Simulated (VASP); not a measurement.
# ZrTi2C3 (I4/mmm) in VASP: notebook, part 2 of 2

VASP 6.6.1.

### Step 4. Single point, PBE (10.23 Å³/atom)

This run uses another cell than the first one, of 10.23 Å³/atom.

The input, INCAR:

```
ALGO = Normal
EDIFF = 1E-6
ENCUT = 520
GGA = PE
ISIF = 2
ISMEAR = 0
LASPH = True
LCHARG = True
LELF = True
LREAL = False
LVHAR = True
LWAVE = False
NBANDS = 33
NELM = 60
PREC = Accurate
SIGMA = 0.1
```

The input, KPOINTS:

```
k-points
0
Gamma
  16 16 16
```

The input, POSCAR:

```
ZrTi2C3
1.0
   -1.5381829694      1.5381829694      6.4837191500
    1.5381829694     -1.5381829694      6.4837191500
    1.5381829694      1.5381829694     -6.4837191500
Zr Ti C
1 2 3
Direct
    0.0000000000      0.0000000000      0.0000000000
    0.6697172197      0.6697172197      0.0000000000
    0.3302827803      0.3302827803      0.0000000000
    0.8282186903      0.8282186903      0.0000000000
    0.5000000000      0.5000000000      0.0000000000
    0.1717813097      0.1717813097      0.0000000000
```

Potentials or basis: VASP PAW PBE potentials, release 64 (Zr_sv, Ti_sv, C).

Command:

```bash
$ cat potpaw_PBE.64/Zr_sv/POTCAR potpaw_PBE.64/Ti_sv/POTCAR potpaw_PBE.64/C/POTCAR > POTCAR
$ mpirun -np 1 vasp_std > vasp.out
```

OUTCAR:

```text
EDIFF = 1E-6
   ENCUT = 520
   GGA = PE
   ISIF = 2
   ISMEAR = 0
   LASPH = True
   LREAL = False
   NELM = 60
   PREC = Accurate

 ion  position               nearest neighbor table
   1  0.000  0.000  0.000-   5 2.18   5 2.18   5 2.18   5 2.18   6 2.23   4 2.23   2 3.09   2 3.09
                             3 3.09   3 3.09   3 3.09   2 3.09   3 3.09   2 3.09
   2  0.670  0.670  0.000-   4 2.06   6 2.18   6 2.18   6 2.18   6 2.18   5 2.20   1 3.09   1 3.09
                             1 3.09   1 3.09
   3  0.330  0.330  0.000-   6 2.06   4 2.18   4 2.18   4 2.18   4 2.18   5 2.20   1 3.09   1 3.09
                             1 3.09   1 3.09
   4  0.828  0.828  0.000-   2 2.06   3 2.18   3 2.18   3 2.18   3 2.18   1 2.23
   5  0.500  0.500  0.000-   1 2.18   1 2.18   1 2.18   1 2.18   3 2.20   2 2.20
   6  0.172  0.172  0.000-   3 2.06   2 2.18   2 2.18   2 2.18   2 2.18   1 2.23

  LATTYP: Found a body centered tetragonal cell.
 ALAT       =     3.0763659388
 C/A-ratio  =     4.2151806898

  Lattice vectors:

 A1 = (  -1.5381829694,   1.5381829694,   6.4837191500)
 A2 = (   1.5381829694,  -1.5381829694,   6.4837191500)
 A3 = (   1.5381829694,   1.5381829694,  -6.4837191500)

Analysis of symmetry for initial positions (statically):
=====================================================================
 Subroutine PRICEL returns:
 Original cell was already a primitive cell.

 Routine SETGRP: Setting up the symmetry group for a
 body centered tetragonal supercell.

 Subroutine GETGRP returns: Found 16 space group operations
 (whereof 16 operations were pure point group operations)
 out of a pool of 16 trial point group operations.

The static configuration has the point symmetry D_4h.

Analysis of symmetry for dynamics (positions and initial velocities):
=====================================================================
 Subroutine PRICEL returns:
 Original cell was already a primitive cell.

 Routine SETGRP: Setting up the symmetry group for a
 body centered tetragonal supercell.

 Subroutine GETGRP returns: Found 16 space group operations
 (whereof 16 operations were pure point group operations)
 out of a pool of 16 trial point group operations.

The dynamic configuration has the point symmetry D_4h.

 Subroutine INISYM returns: Found 16 space group operations
 (whereof 16 operations are pure point group operations),
 and found     1 'primitive' translations

----------------------------------------------------------------------------------------

                                     Primitive cell

  volume of cell :      61.3621

  direct lattice vectors                    reciprocal lattice vectors
    -1.538182969  1.538182969  6.483719150     0.000000000  0.325058858  0.077116234
     1.538182969 -1.538182969  6.483719150     0.325058858  0.000000000  0.077116234
     1.538182969  1.538182969 -6.483719150     0.325058858  0.325058858  0.000000000

  length of vectors
     6.838905447  6.838905447  6.838905447     0.334081090  0.334081090  0.459702646

  position of ions in fractional coordinates (direct lattice)
     0.000000000  0.000000000  0.000000000
     0.669717220  0.669717220  0.000000000
     0.330282780  0.330282780  0.000000000
     0.828218690  0.828218690  0.000000000
     0.500000000  0.500000000  0.000000000
     0.171781310  0.171781310  0.000000000

[... 41 lines left out ...]
  0.250000  0.000000  0.000000      8.000000
  0.312500  0.000000  0.000000      8.000000
[... 16 lines left out ...]
 -0.125000  0.062500  0.000000     16.000000
 -0.062500  0.062500  0.000000      4.000000
 [... further k-points ...]
   k-points           NKPTS =    349   k-points in BZ     NKDIM =    349   number of bands    NBANDS=     33
   number of dos      NEDOS =    301   number of ions     NIONS =      6
   total plane-waves  NPLWV = 157464
   dimension x,y,z NGX =    54 NGY =   54 NGZ =   54
   dimension x,y,z NGXF=   108 NGYF=  108 NGZF=  108
   ions per type =               1   2   3
   NGX,Y,Z   is equivalent  to a cutoff of  13.13, 13.13, 13.13 a.u.
   NGXF,Y,Z  is equivalent  to a cutoff of  26.25, 26.25, 26.25 a.u.
 SYSTEM =  unknown system
   PREC   = accura    normal or accurate (medium, high low for compatibility)
   ISTART =      0    job   : 0-new  1-cont  2-samecut
   ICHARG =      2    charge: 1-file 2-atom 10-const
   ISPIN  =      1    spin polarized calculation?
   LNONCOLLINEAR =      F non collinear calculations
   LSORBIT =      F    spin-orbit coupling
   LASPH  =      T    aspherical Exc in radial PAW
   ENCUT  =  520.0 eV  38.22 Ry    6.18 a.u.  12.72 12.72 12.72*2*pi/ulx,y,z
   NELM   =     60;   NELMIN=  2; NELMDL= -5     # of ELM steps
   EDIFF  = 0.1E-05   stopping-criterion for ELM
   LREAL  =      F    real-space projection
   EDIFFG = 0.1E-04   stopping-criterion for IOM
   NSW    =      0    number of steps for IOM
   IBRION =     -1    ionic relax: 0-MD 1-quasi-New 2-CG
   NFREE  =      0    steps in history (QN), initial steepest desc. (CG)
   ISIF   =      2    stress and relaxation
   ISYM   =      2    0-nonsym 1-usesym 2-fastsym
   POTIM  = 0.5000    time-step for ionic-motion
   TEBEG  =    0.0;   TEEND  =   0.0 temperature during run
   PSTRESS=    0.0 pullay stress
   NELECT =      48.0000    total number of electrons
   NUPDOWN=      -1.0000    fix difference up-down
   EMIN   =  10.00;   EMAX   =-10.00  energy-range for DOS
   EFERMI =   0.00;   METHOD = LEGACY
   ISMEAR =     0;   SIGMA  =   0.10  broadening in eV -4-tet -1-fermi 0-gaus
   EFERMI_NEDOS =   21; number of points for ismear=-14 and -15
   IALGO  =     38    algorithm
   IMIX   =      4    mixing-type and parameters
     AMIX     =   0.40;   BMIX     =  1.00
     AMIX_MAG =   1.60;   BMIX_MAG =  1.00
  volume/ion in A,a.u.               =      10.23        69.02
  Fermi-wavevector in a.u.,A,eV,Ry     =   1.508418  2.850498 30.957695  2.275326
  Thomas-Fermi vector in A             =   2.618875
   LORBIT       =      0    0 simple, 1 ext, 2 COOP (PROOUT), +10 PAW based schemes
   GGA     = PE    functional components
   LHFCALC =     F    Hartree Fock is set to
   AEXX    =    0.0000 exact exchange contribution
   IVDW    =     0    specifies the selected vdW correction
   LEPSILON=     F    determine dielectric tensor
   LRPA    =     F    only Hartree local field effects (RPA)
 non-spin polarized calculation
 Gauss-broadening in eV      SIGMA  =   0.10
  energy-cutoff  :      520.00
  volume of cell :       61.36
 maximum number of plane-waves:      1669
 NGX is ok and might be reduce to    54

 number of electron      47.9999997 magnetization

 Free energy of the ion-electron system (eV)
  ---------------------------------------------------
  ext. energy  EPLUGINS =         0.00000000
  ---------------------------------------------------
  free energy    TOTEN  =       -55.94212673 eV

  energy without entropy =      -55.93782325  energy(sigma->0) =      -55.93997499

 E-fermi :  10.4716     XC(G=0): -12.8975

 val. band max:       10.4693465038   @ k =  -0.4375   0.2500   0.0625
 cond. band min:      10.4756919486   @ k =  -0.2500   0.1250   0.0625
 fundamental gap:      0.0063454447
 Fermi energy:        10.4716435541

 k-point     1 :       0.0000    0.0000    0.0000
  band No.  band energies     occupation
      1     -46.0256      2.00000
      2     -45.9644      2.00000
      3     -36.8684      2.00000
      4     -22.4162      2.00000
      5     -22.2331      2.00000
      6     -22.2331      2.00000
[... 853 lines left out ...]
     32      13.4703      0.00000
     33      14.4328      0.00000

 [... further k-points ...]

------------------------ aborting loop because EDIFF is reached ----------------------------------------

  FORCE on cell =-STRESS in cart. coord.  units (eV):
  Direction    XX          YY          ZZ          XY          YZ          ZX
  --------------------------------------------------------------------------------------
  -------------------------------------------------------------------------------------
  Total       10.2233812     10.2233812     10.2461072      0.0000000      0.0000000      0.0000000
  in kB      266.9346522    266.9346522    267.5280307      0.0000000      0.0000000      0.0000000
  external PRESSURE =     267.1324450 kB  Pullay stress =       0.0000000 kB

 VOLUME and BASIS-vectors are now :
 -----------------------------------------------------------------------------
  energy-cutoff  :      520.00
  volume of cell :       61.36
      direct lattice vectors                 reciprocal lattice vectors
    -1.538182969  1.538182969  6.483719150     0.000000000  0.325058858  0.077116234
     1.538182969 -1.538182969  6.483719150     0.325058858  0.000000000  0.077116234
     1.538182969  1.538182969 -6.483719150     0.325058858  0.325058858  0.000000000

 POSITION                                       TOTAL-FORCE (eV/Angst)
 -----------------------------------------------------------------------------------
      0.00000      0.00000      0.00000         0.000000      0.000000      0.000000
      0.00000      0.00000      8.68452        -0.000000     -0.000000     -0.003265
      0.00000      0.00000      4.28292        -0.000000     -0.000000      0.003265
      0.00000      0.00000     10.73987         0.000000      0.000000      0.005051
      0.00000      0.00000      6.48372         0.000000      0.000000     -0.000000
      0.00000      0.00000      2.22756        -0.000000     -0.000000     -0.005051
 -----------------------------------------------------------------------------------
    total drift:                                0.000000     -0.000000     -0.000000

  FREE ENERGIE OF THE ION-ELECTRON SYSTEM (eV)
  ---------------------------------------------------
  free  energy   TOTEN  =       -55.9421267346 eV

  energy  without entropy=      -55.9378232464  energy(sigma->0) =      -55.93997499
```

Wall time 1.6 h (1 thread of AMD EPYC 7R43 (Zen 3), shared host); peak memory 0.81 GiB.

Results:

```yaml
Free_energy: -55.9421 eV
Pressure: 26.7 GPa
Largest_force: 0.005 eV/Å
Band_gap_on_the_k_mesh: zero (bands 24 and 25 overlap by 1.18 eV)
```

Forces in eV/Å, atoms in the order of the input:
```
Zr   0.000  0.000  0.000
Ti   0.000  0.000 -0.003
Ti   0.000  0.000  0.003
C    0.000  0.000  0.005
C    0.000  0.000  0.000
C    0.000  0.000 -0.005
```

Caveat: the cell stands under pressure.

### Step 5. The runs side by side

```tsv
cell	k mesh	gap on the mesh (eV)	pressure (GPa)	largest force (eV/Å)
a = 7.054 Å, angles 154.0, 154.0, 37.1°, 6 atoms, atomic positions A	8 × 8 × 8	none	0.2	0.01
a = 6.764 Å, angles 154.0, 154.0, 37.1°, 6 atoms, atomic positions B	16 × 16 × 16	none	38.6	0.01
a = 6.839 Å, angles 154.0, 154.0, 37.1°, 6 atoms, atomic positions C	16 × 16 × 16	none	26.7	0.01
```

Alike in all rows: task single point; level PBE; potentials or basis VASP PAW PBE potentials, release 64 (Zr_sv, Ti_sv, C); no spin polarisation; cutoff (eV) 520; smearing gaussian 0.1 eV.

Caveats: the cell stands under pressure (at least some runs).

Total energies depend on the potentials used, so only differences within one code and one set of settings carry meaning.

The gap in the log of VASP goes by the Fermi energy; the results here count the filled bands.